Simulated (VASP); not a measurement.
# AlN in VASP: single point with PBE+D3(BJ)

Aim: the single point of AlN with PBE+D3(BJ).

Everything below comes from runs of VASP 6.6.1. Logs are shortened: lines on timing, memory, paths and dates and some standing lists are left out, and cuts for length are marked.

**1. The cell of the first run**

The cell holds a slab with vacuum, 2 atoms: a = 3.258 Å, b = 3.258 Å, c = 28.000 Å, α = 90.00°, β = 90.00°, γ = 120.00°.

**2. Single point, PBE+D3(BJ)**

File INCAR:

```
PREC     = Accurate       # precision mode
ENCUT    = 520            # plane-wave cutoff, eV
EDIFF    = 1E-6           # SCF threshold, eV
ISMEAR   = 0              # smearing method
SIGMA    = 0.1            # smearing width, eV
LREAL    = False          # projectors in reciprocal space
LASPH    = True           # aspherical terms in the spheres
NELM     = 120            # most SCF steps
ALGO     = Normal         # electronic algorithm
ISIF     = 2              # what is computed and relaxed
LWAVE    = False          # write WAVECAR
LCHARG   = False          # write CHGCAR
LDIPOL   = True         
IDIPOL   = 3            
DIPOL    = 0.5 0.5 0.500
GGA      = PE             # functional
IVDW     = 12             # dispersion correction
NBANDS   = 11             # bands
GGA_COMPAT= False        
NELMDL   = -8
```

File KPOINTS:

```
Automatic mesh
0
Gamma
  6 6 1
```

File POSCAR:

```
AlN
1.0
    3.2583480477      0.0000000000      0.0000000000
   -1.6291740239      2.8218121837      0.0000000000
    0.0000000000      0.0000000000     28.0000000000
Al N
1 1
Direct
    0.3333333333      0.6666666667      0.5068571429
    0.6666666667      0.3333333333      0.4931428571
```

Potentials or basis: VASP PAW PBE potentials, release 64 (Al, N).

Started as:

```console
cat potpaw_PBE.64/Al/POTCAR potpaw_PBE.64/N/POTCAR > POTCAR
mpirun -np 1 vasp_std > vasp.out
```

OUTCAR:

```text
PREC = Accurate
   ENCUT = 520
   EDIFF = 1E-6
   ISMEAR = 0
   LREAL = False
   LASPH = True
   NELM = 120
   ISIF = 2
   GGA = PE
   IVDW = 12
   NELMDL = -8
 IVDW          = 12

 ion  position               nearest neighbor table
   1  0.333  0.667  0.507-   2 1.92   2 1.92   2 1.92
   2  0.667  0.333  0.493-   1 1.92   1 1.92   1 1.92

  LATTYP: Found a hexagonal cell.
 ALAT       =     3.2583480477
 C/A-ratio  =     8.5933115769

  Lattice vectors:

 A1 = (   3.2583480477,   0.0000000000,   0.0000000000)
 A2 = (  -1.6291740239,   2.8218121837,   0.0000000000)
 A3 = (   0.0000000000,   0.0000000000,  28.0000000000)

Analysis of symmetry for initial positions (statically):
=====================================================================
 Subroutine PRICEL returns:
 Original cell was already a primitive cell.

 Routine SETGRP: Setting up the symmetry group for a
 hexagonal supercell.

 Subroutine GETGRP returns: Found  6 space group operations
 (whereof  6 operations were pure point group operations)
 out of a pool of 24 trial point group operations.

The static configuration has the point symmetry C_3v.

Analysis of symmetry for dynamics (positions and initial velocities):
=====================================================================
 Subroutine PRICEL returns:
 Original cell was already a primitive cell.

 Routine SETGRP: Setting up the symmetry group for a
 hexagonal supercell.

 Subroutine GETGRP returns: Found  6 space group operations
 (whereof  6 operations were pure point group operations)
 out of a pool of 24 trial point group operations.

The dynamic configuration has the point symmetry C_3v.

 Subroutine INISYM returns: Found  6 space group operations
 (whereof  6 operations are pure point group operations),
 and found     1 'primitive' translations

----------------------------------------------------------------------------------------

                                     Primitive cell

  volume of cell :     257.4445

  direct lattice vectors                    reciprocal lattice vectors
     3.258348048  0.000000000  0.000000000     0.306903985  0.177191098  0.000000000
    -1.629174024  2.821812184  0.000000000     0.000000000  0.354382197  0.000000000
     0.000000000  0.000000000 28.000000000     0.000000000  0.000000000  0.035714286

  length of vectors
     3.258348048  3.258348048 28.000000000     0.354382197  0.354382197  0.035714286

  position of ions in fractional coordinates (direct lattice)
     0.333333333  0.666666667  0.506857143
     0.666666667  0.333333333  0.493142857

  ion indices of the primitive-cell ions
   primitive index   ion index
                 1           1
                 2           2

----------------------------------------------------------------------------------------

 KPOINTS: Automatic mesh

Automatic generation of k-mesh.
 Grid dimensions read from file:
 generate k-points for:    6    6    1

 Generating k-lattice:

  Cartesian coordinates                     Fractional coordinates (reciprocal lattice)
     0.051150664  0.029531850  0.000000000     0.166666667  0.000000000  0.000000000
     0.000000000  0.059063699  0.000000000     0.000000000  0.166666667  0.000000000
     0.000000000  0.000000000  0.035714286     0.000000000  0.000000000  1.000000000

  Length of vectors
     0.059063699  0.059063699  0.035714286

  Shift w.r.t. Gamma in fractional coordinates (k-lattice)
     0.000000000  0.000000000  0.000000000

 Subroutine IBZKPT returns following result:
 ===========================================

 Found      7 irreducible k-points:

 Following reciprocal coordinates:
            Coordinates               Weight
  0.000000  0.000000  0.000000      1.000000
  0.166667 -0.000000  0.000000      6.000000
  0.333333 -0.000000  0.000000      6.000000
  0.500000 -0.000000  0.000000      3.000000
  0.166667  0.166667  0.000000      6.000000
  0.333333  0.166667  0.000000     12.000000
  0.333333  0.333333  0.000000      2.000000
   k-points           NKPTS =      7   k-points in BZ     NKDIM =      7   number of bands    NBANDS=     11
   number of dos      NEDOS =    301   number of ions     NIONS =      2
   total plane-waves  NPLWV = 120960
   dimension x,y,z NGX =    24 NGY =   24 NGZ =  210
   dimension x,y,z NGXF=    48 NGYF=   48 NGZF=  420
   ions per type =               1   1
   NGX,Y,Z   is equivalent  to a cutoff of  12.25, 12.25, 12.47 a.u.
   NGXF,Y,Z  is equivalent  to a cutoff of  24.49, 24.49, 24.94 a.u.
 SYSTEM =  unknown system
   PREC   = accura    normal or accurate (medium, high low for compatibility)
   ISTART =      0    job   : 0-new  1-cont  2-samecut
   ICHARG =      2    charge: 1-file 2-atom 10-const
   ISPIN  =      1    spin polarized calculation?
   LNONCOLLINEAR =      F non collinear calculations
   LSORBIT =      F    spin-orbit coupling
   LASPH  =      T    aspherical Exc in radial PAW
   ENCUT  =  520.0 eV  38.22 Ry    6.18 a.u.   6.06  6.06 52.06*2*pi/ulx,y,z
   NELM   =    120;   NELMIN=  2; NELMDL= -8     # of ELM steps
   EDIFF  = 0.1E-05   stopping-criterion for ELM
   LREAL  =      F    real-space projection
   EDIFFG = 0.1E-04   stopping-criterion for IOM
   NSW    =      0    number of steps for IOM
   IBRION =     -1    ionic relax: 0-MD 1-quasi-New 2-CG
   NFREE  =      0    steps in history (QN), initial steepest desc. (CG)
   ISIF   =      2    stress and relaxation
   ISYM   =      2    0-nonsym 1-usesym 2-fastsym
   POTIM  = 0.5000    time-step for ionic-motion
   TEBEG  =    0.0;   TEEND  =   0.0 temperature during run
   PSTRESS=    0.0 pullay stress
   NELECT =       8.0000    total number of electrons
   NUPDOWN=      -1.0000    fix difference up-down
   EMIN   =  10.00;   EMAX   =-10.00  energy-range for DOS
   EFERMI =   0.00;   METHOD = LEGACY
   ISMEAR =     0;   SIGMA  =   0.10  broadening in eV -4-tet -1-fermi 0-gaus
   EFERMI_NEDOS =   21; number of points for ismear=-14 and -15
   IALGO  =     38    algorithm
   IMIX   =      4    mixing-type and parameters
     AMIX     =   0.40;   BMIX     =  1.00
     AMIX_MAG =   1.60;   BMIX_MAG =  1.00
  volume/ion in A,a.u.               =     128.72       868.66
  Fermi-wavevector in a.u.,A,eV,Ry     =   0.514688  0.972618  3.604227  0.264903
  Thomas-Fermi vector in A             =   1.529768
   LORBIT       =      0    0 simple, 1 ext, 2 COOP (PROOUT), +10 PAW based schemes
   GGA     = PE    functional components
   LHFCALC =     F    Hartree Fock is set to
   AEXX    =    0.0000 exact exchange contribution
   IVDW    =    12    specifies the selected vdW correction
   LEPSILON=     F    determine dielectric tensor
   LRPA    =     F    only Hartree local field effects (RPA)
 non-spin polarized calculation
 Gauss-broadening in eV      SIGMA  =   0.10
  energy-cutoff  :      520.00
  volume of cell :      257.44
 maximum number of plane-waves:      6996
   NGX = 13   NGY = 13   NGZ =105

 number of electron       8.0000001 magnetization

 dipolmoment           0.000000      0.000000     -0.114486 electrons x Angstroem

 Free energy of the ion-electron system (eV)
  ---------------------------------------------------
  ext. energy  EPLUGINS =         0.00000000
  ---------------------------------------------------
  free energy    TOTEN  =       -13.23355266 eV

  energy without entropy =      -13.23355266  energy(sigma->0) =      -13.23355266

 E-fermi :  -4.1233     XC(G=0):  -1.5111

 val. band max:       -4.5530602109   @ k =   0.3333   0.3333   0.0000
 cond. band min:      -2.5872613553   @ k =   0.0000   0.0000   0.0000
 fundamental gap:      1.9657988555
 Fermi energy:        -4.1232646630

 k-point     1 :       0.0000    0.0000    0.0000
  band No.  band energies     occupation
      1     -17.7495      2.00000
      2      -6.8262      2.00000
      3      -5.0490      2.00000
      4      -5.0490      2.00000
      5      -2.5873      0.00000
      6      -0.2682      0.00000
      7       0.2213      0.00000
      8       0.9905      0.00000
      9       1.6973      0.00000
     10       2.1711      0.00000
     11       2.3915      0.00000

 k-point     2 :       0.1667   -0.0000    0.0000
  band No.  band energies     occupation
      1     -17.5079      2.00000
      2      -6.7071      2.00000
      3      -6.0657      2.00000
      4      -5.2575      2.00000
      5      -1.9475      0.00000
      6       0.3325      0.00000
      7       0.7980      0.00000
      8       1.5588      0.00000
      9       2.0789      0.00000
     10       2.7686      0.00000
     11       2.8488      0.00000

 k-point     3 :       0.3333   -0.0000    0.0000
  band No.  band energies     occupation
      1     -16.9484      2.00000
      2      -8.2017      2.00000
      3      -5.6308      2.00000
      4      -5.4698      2.00000
      5      -1.1050      0.00000
      6       1.5739      0.00000
      7       1.8742      0.00000
      8       2.3595      0.00000
      9       3.2132      0.00000
     10       3.5420      0.00000
     11       4.1902      0.00000

 k-point     4 :       0.5000   -0.0000    0.0000
  band No.  band energies     occupation
      1     -16.6136      2.00000
      2      -8.9952      2.00000
      3      -5.8000      2.00000
      4      -4.8411      2.00000
      5      -0.8071      0.00000
      6       0.6835      0.00000
      7       3.4992      0.00000
      8       4.2266      0.00000
      9       4.6682      0.00000
     10       4.7870      0.00000
     11       5.0398      0.00000

 k-point     5 :       0.1667    0.1667    0.0000
  band No.  band energies     occupation
      1     -17.1022      2.00000
      2      -7.6216      2.00000
      3      -5.8618      2.00000
      4      -5.7111      2.00000
      5      -1.2504      0.00000
      6       1.3878      0.00000
      7       1.8689      0.00000
      8       2.4337      0.00000
      9       2.7883      0.00000
     10       3.3911      0.00000
     11       3.7643      0.00000

 k-point     6 :       0.3333    0.1667    0.0000
  band No.  band energies     occupation
      1     -16.6261      2.00000
      2      -8.5855      2.00000
      3      -6.5543      2.00000
      4      -4.8784      2.00000
      5      -0.6588      0.00000
      6       1.6805      0.00000
      7       3.2419      0.00000
      8       3.7516      0.00000
      9       3.9927      0.00000
     10       4.6363      0.00000
     11       5.2723      0.00000

 k-point     7 :       0.3333    0.3333    0.0000
  band No.  band energies     occupation
      1     -16.4577      2.00000
      2      -8.2039      2.00000
      3      -7.7010      2.00000
      4      -4.5531      2.00000
      5      -0.2734      0.00000
      6       1.7512      0.00000
      7       3.9880      0.00000
      8       4.2474      0.00000
      9       5.6447      0.00000
     10       5.9062      0.00000
     11       6.0124      0.00000

------------------------ aborting loop because EDIFF is reached ----------------------------------------

 vacuum level on the upper side and lower side of the slab       (xc-potential included)        -1.117         1.095

 Edisp (eV)   -0.16823

 E8    (eV) :    -0.0694

  FORCE on cell =-STRESS in cart. coord.  units (eV):
  Direction    XX          YY          ZZ          XY          YZ          ZX
  --------------------------------------------------------------------------------------
  -------------------------------------------------------------------------------------
  Total      -4.32279    -4.32279    -0.91997     0.00000     0.00000    -0.00000
  in kB     -26.90237   -26.90237    -5.72530     0.00000     0.00000    -0.00000
  external pressure =      -19.84 kB  Pullay stress =        0.00 kB

 VOLUME and BASIS-vectors are now :
 -----------------------------------------------------------------------------
  energy-cutoff  :      520.00
  volume of cell :      257.44
      direct lattice vectors                 reciprocal lattice vectors
     3.258348048  0.000000000  0.000000000     0.306903985  0.177191098  0.000000000
    -1.629174024  2.821812184  0.000000000     0.000000000  0.354382197  0.000000000
     0.000000000  0.000000000 28.000000000     0.000000000  0.000000000  0.035714286

 POSITION                                       TOTAL-FORCE (eV/Angst)
 -----------------------------------------------------------------------------------
     -0.00000      1.88121     14.19200        -0.000000      0.000000     -2.379132
      1.62917      0.94060     13.80800         0.000000      0.000000      2.379132
 -----------------------------------------------------------------------------------
    total drift:                               -0.000000     -0.000000     -0.000000

  FREE ENERGIE OF THE ION-ELECTRON SYSTEM (eV)
  ---------------------------------------------------
  free  energy   TOTEN  =       -13.4017794284 eV

  energy  without entropy=      -13.4017794283  energy(sigma->0) =      -13.40177943

 vacuum level on the upper side and lower side of the slab        -0.167         2.089
```

It took 44 s on 1 thread of Intel Xeon (Emerald Rapids), shared host; peak memory 0.34 GiB.

Results:

```
Free energy                : -13.4018 eV
Largest force              : 2.379 eV/Å
Band gap on the k mesh     : 1.97 eV (least direct gap 2.46 eV)
Dispersion energy per atom : -0.084 eV
```

Forces on the atoms (eV/Å):
```
Al   0.000  0.000 -2.379
N    0.000  0.000  2.379
```
